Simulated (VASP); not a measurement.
# RbNa6Fe6As6 in VASP: single point with PBE+D3(BJ)

Aim: the single point of RbNa6Fe6As6 with PBE+D3(BJ).

All numbers are computed with VASP 6.6.1; they aren't measurements. Logs are shortened: lines on timing, memory, paths and dates and some standing lists are left out, and cuts for length are marked.

## 1. The cell of the first run

The cell holds a slab with vacuum, 19 atoms: a = 3.950 Å, b = 3.950 Å, c = 40.160 Å, α = 90.00°, β = 90.00°, γ = 90.00°.

## 2. Single point, PBE+D3(BJ)

The input, INCAR:

```
PREC     = Accurate       # precision mode
ENCUT    = 520            # plane-wave cutoff, eV
EDIFF    = 1E-6           # SCF threshold, eV
ISMEAR   = 0              # smearing method
SIGMA    = 0.05           # smearing width, eV
LREAL    = Auto         
LASPH    = T              # aspherical terms in the spheres
NELM     = 100            # most SCF steps
ALGO     = Normal         # electronic algorithm
ISIF     = 2              # what is computed and relaxed
LWAVE    = F              # write WAVECAR
LCHARG   = F              # write CHGCAR
LDIPOL   = T            
IDIPOL   = 3            
DIPOL    = 0.5 0.5 0.478
GGA      = PE             # functional
IVDW     = 12             # dispersion correction
NBANDS   = 80             # bands
```

The input, KPOINTS:

```
regular mesh
0
Gamma
  10 10 1
```

The input, POSCAR:

```
RbNa6Fe6As6
1.0
    3.9500000000      0.0000000000      0.0000000000
    0.0000000000      3.9500000000      0.0000000000
    0.0000000000      0.0000000000     40.1600000000
Na As Fe Rb
6 6 6 1
Direct
    0.0000000000      0.5000000000      0.2415071067
    0.5000000000      0.0000000000      0.3563289728
    0.0000000000      0.5000000000      0.4052544601
    0.5000000000      0.0000000000      0.5196508939
    0.0000000000      0.5000000000      0.5685225378
    0.5000000000      0.0000000000      0.6824253125
    0.5000000000      0.0000000000      0.2678008362
    0.0000000000      0.5000000000      0.3302722670
    0.5000000000      0.0000000000      0.4313160959
    0.0000000000      0.5000000000      0.4935743681
    0.5000000000      0.0000000000      0.5945028949
    0.0000000000      0.5000000000      0.6569400771
    0.0000000000      0.0000000000      0.2991060886
    0.5000000000      0.5000000000      0.2991060886
    0.0000000000      0.0000000000      0.4624532455
    0.5000000000      0.5000000000      0.4624532455
    0.0000000000      0.0000000000      0.6256837952
    0.5000000000      0.5000000000      0.6256837952
    0.0000000000      0.5000000000      0.7585932174
```

Potentials or basis: VASP PAW PBE potentials, release 64 (Na_pv, As, Fe, Rb_sv).

On the command line:

```
> cat potpaw_PBE.64/Na_pv/POTCAR potpaw_PBE.64/As/POTCAR potpaw_PBE.64/Fe/POTCAR potpaw_PBE.64/Rb_sv/POTCAR > POTCAR
> mpirun -np 1 vasp_std > vasp.out
```

OUTCAR:

```text
PREC = Accurate
   ENCUT = 520
   EDIFF = 1E-6
   ISMEAR = 0
   LREAL = Auto
   LASPH = T
   NELM = 100
   ISIF = 2
   GGA = PE
   IVDW = 12
 IVDW          = 12

 ion  position               nearest neighbor table
   1  0.000  0.500  0.242-
   2  0.500  0.000  0.356-
   3  0.000  0.500  0.405-
   4  0.500  0.000  0.520-
   5  0.000  0.500  0.569-
   6  0.500  0.000  0.682-  19 4.14  19 4.14  19 4.14  19 4.14
   7  0.500  0.000  0.268-  13 2.34  14 2.34  14 2.34  13 2.34
   8  0.000  0.500  0.330-  13 2.34  14 2.34  13 2.34  14 2.34
   9  0.500  0.000  0.431-  15 2.34  16 2.34  16 2.34  15 2.34
  10  0.000  0.500  0.494-  15 2.34  16 2.34  15 2.34  16 2.34
  11  0.500  0.000  0.595-  17 2.34  18 2.34  18 2.34  17 2.34
  12  0.000  0.500  0.657-  17 2.34  18 2.34  17 2.34  18 2.34  19 4.08
  13  0.000  0.000  0.299-   8 2.34   8 2.34   7 2.34   7 2.34  14 2.79  14 2.79  14 2.79  14 2.79

  14  0.500  0.500  0.299-   8 2.34   8 2.34   7 2.34   7 2.34  13 2.79  13 2.79  13 2.79  13 2.79

  15  0.000  0.000  0.462-  10 2.34  10 2.34   9 2.34   9 2.34  16 2.79  16 2.79  16 2.79  16 2.79

  16  0.500  0.500  0.462-  10 2.34  10 2.34   9 2.34   9 2.34  15 2.79  15 2.79  15 2.79  15 2.79

  17  0.000  0.000  0.626-  11 2.34  11 2.34  12 2.34  12 2.34  18 2.79  18 2.79  18 2.79  18 2.79

  18  0.500  0.500  0.626-  11 2.34  11 2.34  12 2.34  12 2.34  17 2.79  17 2.79  17 2.79  17 2.79

  19  0.000  0.500  0.759-  12 4.08   6 4.14   6 4.14   6 4.14   6 4.14

  LATTYP: Found a simple tetragonal cell.
 ALAT       =     3.9500000000
 C/A-ratio  =    10.1670886076

  Lattice vectors:

 A1 = (   3.9500000000,   0.0000000000,   0.0000000000)
 A2 = (   0.0000000000,   3.9500000000,   0.0000000000)
 A3 = (   0.0000000000,   0.0000000000,  40.1600000000)

Analysis of symmetry for initial positions (statically):
=====================================================================
 Subroutine PRICEL returns:
 Original cell was already a primitive cell.

 Routine SETGRP: Setting up the symmetry group for a
 simple tetragonal supercell.

 Subroutine GETGRP returns: Found  8 space group operations
 (whereof  4 operations were pure point group operations)
 out of a pool of 16 trial point group operations.

The static configuration has the point symmetry C_2v.
 The point group associated with its full space group is C_4v.

Analysis of symmetry for dynamics (positions and initial velocities):
=====================================================================
 Subroutine PRICEL returns:
 Original cell was already a primitive cell.

 Routine SETGRP: Setting up the symmetry group for a
 simple tetragonal supercell.

 Subroutine GETGRP returns: Found  8 space group operations
 (whereof  4 operations were pure point group operations)
 out of a pool of 16 trial point group operations.

The dynamic configuration has the point symmetry C_2v.
 The point group associated with its full space group is C_4v.

 Subroutine INISYM returns: Found  8 space group operations
 (whereof  4 operations are pure point group operations),
 and found     1 'primitive' translations

----------------------------------------------------------------------------------------

                                     Primitive cell

  volume of cell :     626.5964

  direct lattice vectors                    reciprocal lattice vectors
     3.950000000  0.000000000  0.000000000     0.253164557  0.000000000  0.000000000
     0.000000000  3.950000000  0.000000000     0.000000000  0.253164557  0.000000000
     0.000000000  0.000000000 40.160000000     0.000000000  0.000000000  0.024900398

  length of vectors
     3.950000000  3.950000000 40.160000000     0.253164557  0.253164557  0.024900398

  position of ions in fractional coordinates (direct lattice)
     0.000000000  0.500000000  0.241507107
     0.500000000  0.000000000  0.356328973
     0.000000000  0.500000000  0.405254460
     0.500000000  0.000000000  0.519650894
     0.000000000  0.500000000  0.568522538
     0.500000000  0.000000000  0.682425313
[... 11 lines left out ...]
     0.500000000  0.500000000  0.625683795
     0.000000000  0.500000000  0.758593217

  ion indices of the primitive-cell ions
   primitive index   ion index
                 1           1
                 2           2
                 3           3
                 4           4
                 5           5
                 6           6
[... 11 lines left out ...]
                18          18
                19          19

----------------------------------------------------------------------------------------

 KPOINTS: regular mesh

Automatic generation of k-mesh.
 Grid dimensions read from file:
 generate k-points for:   10   10    1

 Generating k-lattice:

  Cartesian coordinates                     Fractional coordinates (reciprocal lattice)
     0.025316456  0.000000000  0.000000000     0.100000000  0.000000000  0.000000000
     0.000000000  0.025316456  0.000000000     0.000000000  0.100000000  0.000000000
     0.000000000  0.000000000  0.024900398     0.000000000  0.000000000  1.000000000

  Length of vectors
     0.025316456  0.025316456  0.024900398

  Shift w.r.t. Gamma in fractional coordinates (k-lattice)
     0.000000000  0.000000000  0.000000000

 Subroutine IBZKPT returns following result:
 ===========================================

 Found     21 irreducible k-points:

 Following reciprocal coordinates:
            Coordinates               Weight
  0.000000  0.000000  0.000000      1.000000
  0.100000  0.000000  0.000000      4.000000
  0.200000  0.000000  0.000000      4.000000
  0.300000  0.000000  0.000000      4.000000
  0.400000  0.000000  0.000000      4.000000
  0.500000  0.000000  0.000000      2.000000
[... 13 lines left out ...]
  0.500000  0.400000  0.000000      4.000000
  0.500000  0.500000  0.000000      1.000000
   k-points           NKPTS =     21   k-points in BZ     NKDIM =     21   number of bands    NBANDS=     80
   number of dos      NEDOS =    301   number of ions     NIONS =     19
   total plane-waves  NPLWV = 270000
   dimension x,y,z NGX =    30 NGY =   30 NGZ =  300
   dimension x,y,z NGXF=    60 NGYF=   60 NGZF=  600
   ions per type =               6   6   6   1
   NGX,Y,Z   is equivalent  to a cutoff of  12.63, 12.63, 12.42 a.u.
   NGXF,Y,Z  is equivalent  to a cutoff of  25.25, 25.25, 24.84 a.u.
 SYSTEM =  unknown system
   PREC   = accura    normal or accurate (medium, high low for compatibility)
   ISTART =      0    job   : 0-new  1-cont  2-samecut
   ICHARG =      2    charge: 1-file 2-atom 10-const
   ISPIN  =      1    spin polarized calculation?
   LNONCOLLINEAR =      F non collinear calculations
   LSORBIT =      F    spin-orbit coupling
   LASPH  =      T    aspherical Exc in radial PAW
   ENCUT  =  520.0 eV  38.22 Ry    6.18 a.u.   7.34  7.34 74.67*2*pi/ulx,y,z
   NELM   =    100;   NELMIN=  2; NELMDL= -5     # of ELM steps
   EDIFF  = 0.1E-05   stopping-criterion for ELM
   LREAL  =      T    real-space projection
   EDIFFG = 0.1E-04   stopping-criterion for IOM
   NSW    =      0    number of steps for IOM
   IBRION =     -1    ionic relax: 0-MD 1-quasi-New 2-CG
   NFREE  =      0    steps in history (QN), initial steepest desc. (CG)
   ISIF   =      2    stress and relaxation
   ISYM   =      2    0-nonsym 1-usesym 2-fastsym
   POTIM  = 0.5000    time-step for ionic-motion
   TEBEG  =    0.0;   TEEND  =   0.0 temperature during run
   PSTRESS=    0.0 pullay stress
   NELECT =     129.0000    total number of electrons
   NUPDOWN=      -1.0000    fix difference up-down
   EMIN   =  10.00;   EMAX   =-10.00  energy-range for DOS
   EFERMI =   0.00;   METHOD = LEGACY
   ISMEAR =     0;   SIGMA  =   0.05  broadening in eV -4-tet -1-fermi 0-gaus
   EFERMI_NEDOS =   21; number of points for ismear=-14 and -15
   IALGO  =     38    algorithm
   IMIX   =      4    mixing-type and parameters
     AMIX     =   0.40;   BMIX     =  1.00
     AMIX_MAG =   1.60;   BMIX_MAG =  1.00
  volume/ion in A,a.u.               =      32.98       222.55
  Fermi-wavevector in a.u.,A,eV,Ry     =   0.966664  1.826730 12.713812  0.934439
  Thomas-Fermi vector in A             =   2.096484
   LORBIT       =      0    0 simple, 1 ext, 2 COOP (PROOUT), +10 PAW based schemes
   GGA     = PE    functional components
   LHFCALC =     F    Hartree Fock is set to
   AEXX    =    0.0000 exact exchange contribution
   IVDW    =    12    specifies the selected vdW correction
   LEPSILON=     F    determine dielectric tensor
   LRPA    =     F    only Hartree local field effects (RPA)
 non-spin polarized calculation
 Gauss-broadening in eV      SIGMA  =   0.05
  energy-cutoff  :      520.00
  volume of cell :      626.60
 maximum number of plane-waves:     17005
 NGX is ok and might be reduce to    30
   NGX = 15   NGY = 15   NGZ =149

 dipolmoment           0.000000      0.000000     -0.013404 electrons x Angstroem

 number of electron     129.0000026 magnetization

 dipolmoment           0.000000      0.000000      0.005385 electrons x Angstroem

 Free energy of the ion-electron system (eV)
  ---------------------------------------------------
  ext. energy  EPLUGINS =         0.00000000
  ---------------------------------------------------
  free energy    TOTEN  =       -90.64832022 eV

  energy without entropy =      -90.63186963  energy(sigma->0) =      -90.64009493

 E-fermi :   1.3973     XC(G=0):  -5.9876

 val. band max:        1.3963789771   @ k =   0.0000   0.0000   0.0000
 cond. band min:       1.4009200895   @ k =   0.0000   0.0000   0.0000
 fundamental gap:      0.0045411124
 Fermi energy:         1.3973081702

 k-point     1 :       0.0000    0.0000    0.0000
  band No.  band energies     occupation
      1     -27.7997      2.00000
      2     -23.3317      2.00000
      3     -23.3009      2.00000
      4     -23.3009      2.00000
      5     -23.0767      2.00000
      6     -23.0558      2.00000
[... 68 lines left out ...]
     75       3.5525      0.00000
     76       3.7100      0.00000
[... 1578 lines left out ...]
     75       2.3675      0.00000
     76       2.4038      0.00000
 [bands above 76 left out]

------------------------ aborting loop because EDIFF is reached ----------------------------------------

 vacuum level on the upper side and lower side of the slab       (xc-potential included)        -0.221        -0.281

 Edisp (eV)   -5.86980

 E8    (eV) :    -2.6911

  FORCE on cell =-STRESS in cart. coord.  units (eV):
  Direction    XX          YY          ZZ          XY          YZ          ZX
  --------------------------------------------------------------------------------------
  -------------------------------------------------------------------------------------
  Total      -4.05596    -4.05596     0.35926     0.00000     0.00000     0.00000
  in kB     -10.37090   -10.37090     0.91861     0.00000     0.00000     0.00000
  external pressure =       -6.61 kB  Pullay stress =        0.00 kB

 VOLUME and BASIS-vectors are now :
 -----------------------------------------------------------------------------
  energy-cutoff  :      520.00
  volume of cell :      626.60
      direct lattice vectors                 reciprocal lattice vectors
     3.950000000  0.000000000  0.000000000     0.253164557  0.000000000  0.000000000
     0.000000000  3.950000000  0.000000000     0.000000000  0.253164557  0.000000000
     0.000000000  0.000000000 40.160000000     0.000000000  0.000000000  0.024900398

 POSITION                                       TOTAL-FORCE (eV/Angst)
 -----------------------------------------------------------------------------------
      0.00000      1.97500      9.69893         0.000000      0.000000      0.000102
      1.97500      0.00000     14.31017         0.000000      0.000000     -0.011127
      0.00000      1.97500     16.27502         0.000000      0.000000      0.014604
      1.97500      0.00000     20.86918         0.000000      0.000000     -0.020537
      0.00000      1.97500     22.83187         0.000000      0.000000      0.006308
      1.97500      0.00000     27.40620         0.000000      0.000000      0.006559
[... 11 lines left out ...]
      1.97500      1.97500     25.12746         0.000000      0.000000      0.005206
      0.00000      1.97500     30.46510         0.000000      0.000000     -0.007319
 -----------------------------------------------------------------------------------
    total drift:                                0.000000      0.000000      0.039906

  FREE ENERGIE OF THE ION-ELECTRON SYSTEM (eV)
  ---------------------------------------------------
  free  energy   TOTEN  =       -96.5181202332 eV

  energy  without entropy=      -96.5016696441  energy(sigma->0) =      -96.50989494

 vacuum level on the upper side and lower side of the slab         3.363         3.295
```

Run time: 41 min. Hardware: 1 thread of AMD EPYC 9R45 (Zen 5), shared host; peak memory 0.99 GiB.

What came out:

* Free energy: -96.5181 eV
* Largest force: 0.021 eV/Å
* Band gap on the k mesh: zero (an odd number of electrons rules out a gap without spin polarisation)
* Dispersion energy per atom: -0.309 eV

Forces in eV/Å, atoms in the order of the input:
```
Na   0.000  0.000  0.000
Na   0.000  0.000 -0.011
Na   0.000  0.000  0.015
Na   0.000  0.000 -0.021
Na   0.000  0.000  0.006
Na   0.000  0.000  0.007
As   0.000  0.000  0.004
As   0.000  0.000 -0.002
As   0.000  0.000  0.003
As   0.000  0.000  0.004
As   0.000  0.000  0.009
As   0.000  0.000  0.011
Fe   0.000  0.000 -0.011
Fe   0.000  0.000 -0.011
Fe   0.000  0.000 -0.003
Fe   0.000  0.000 -0.003
Fe   0.000  0.000  0.005
Fe   0.000  0.000  0.005
Rb   0.000  0.000 -0.007
```

Caveat: the run has no spin polarisation.
